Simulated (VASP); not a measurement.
A run of VASP 6.6.1 is set up as follows.

The input POSCAR:

```
NiO
1.0
    0.0000000000      2.0859016414      2.0859016414
    2.0859016414      0.0000000000      2.0859016414
    2.0859016414      2.0859016414      0.0000000000
Ni O
1 1
Direct
    0.0000000000      0.0000000000      0.0000000000
    0.5000000000      0.5000000000      0.5000000000
```

The input INCAR.step1:

```
PREC     = Accurate       # precision mode
ENCUT    = 770            # plane-wave cutoff, eV
ISMEAR   = -1             # smearing method
SIGMA    = 0.1            # smearing width, eV
LREAL    = False          # projectors in reciprocal space
LASPH    = True           # aspherical terms in the spheres
NELM     = 200            # most SCF steps
ISPIN    = 2              # spin polarisation
MAGMOM   = 1 0            # initial moments
LMAXMIX  = 4              # l up to which the mixer works
LDAU     = True           # DFT+U
LDAUTYPE = 2            
LDAUL    = 2 -1           # shell
LDAUU    = 5 0            # U, eV
LDAUJ    = 0 0          
NBANDS   = 23             # bands
GGA      = PE             # functional
ALGO     = Normal         # electronic algorithm
EDIFF    = 1E-5           # SCF threshold, eV
LWAVE    = True           # write WAVECAR
LCHARG   = False          # write CHGCAR
GGA_COMPAT= False
```

File INCAR.step2:

```
PREC     = Accurate       # precision mode
ENCUT    = 770            # plane-wave cutoff, eV
EDIFF    = 1E-6           # SCF threshold, eV
ISMEAR   = -1             # smearing method
SIGMA    = 0.1            # smearing width, eV
LREAL    = False          # projectors in reciprocal space
LASPH    = True           # aspherical terms in the spheres
NELM     = 200            # most SCF steps
ALGO     = Normal         # electronic algorithm
ISIF     = 2              # what is computed and relaxed
LWAVE    = False          # write WAVECAR
LCHARG   = True           # write CHGCAR
ISPIN    = 2              # spin polarisation
MAGMOM   = 1 0            # initial moments
LORBIT   = 11             # projections on sites
LMAXMIX  = 4              # l up to which the mixer works
LDAU     = True           # DFT+U
LDAUTYPE = 2            
LDAUL    = 2 -1           # shell
LDAUU    = 5 0            # U, eV
LDAUJ    = 0 0          
LDAUPRINT= 1            
METAGGA  = R2SCAN         # meta-GGA
LMIXTAU  = True         
IVDW     = 13             # dispersion correction
VDW_S6   = 1.0          
VDW_S8   = 0.6018749    
VDW_A1   = 0.51559235   
VDW_A2   = 5.77342911   
LELF     = True           # ELF
LVHAR    = True         
NBANDS   = 23             # bands
ISTART   = 1            
GGA_COMPAT= False
```

File KPOINTS:

```
Automatic mesh
0
Gamma
  11 11 11
```

Potentials or basis: VASP PAW PBE potentials, release 64 (Ni_sv_GW, O).

Run with:

```sh
$ cat potpaw_PBE.64/Ni_sv_GW/POTCAR potpaw_PBE.64/O/POTCAR > POTCAR
$ cp INCAR.step1 INCAR
$ mpirun -np 1 vasp_std > vasp.out
$ cp INCAR.step2 INCAR
$ mpirun -np 1 vasp_std > vasp.out
```

**Question.** Estimate the pressure.

**Answer.** 3.6 GPa.

**Question.** What does it give for the site moments?

**Answer.** Ni +1.81; O +0.16 μB.

**Question.** Estimate the dispersion energy per atom.

**Answer.** -0.117 eV.

**Question.** Estimate the band gap on the k mesh.

**Answer.** 2.96 eV (least direct gap 4.38 eV).

Eigenvalues of the final occupation matrices:
| site | spin | trace | eigenvalues |
| --- | --- | --- | --- |
| site 1 d | 1 | 4.77 | 0.94 0.94 0.94 0.97 0.97 |
| site 1 d | 2 | 2.97 | 0.08 0.08 0.94 0.94 0.94 |

Caveat: the cell stands under pressure; the PAW data sets were made with another functional, which shifts forces and pressure a little; an odd mesh through Γ misses points on the zone boundary, where band edges can lie; a cell with one magnetic atom can't hold antiferromagnetic order, which such compounds often take. The state reached can hang on the start; a lower one may exist.

Cost: the r2SCAN+D4+U single point behind this (2 atoms in its input) needed 4.4 min on one MPI rank of Intel Xeon Platinum 8559C (Emerald Rapids). The host was shared with other jobs.
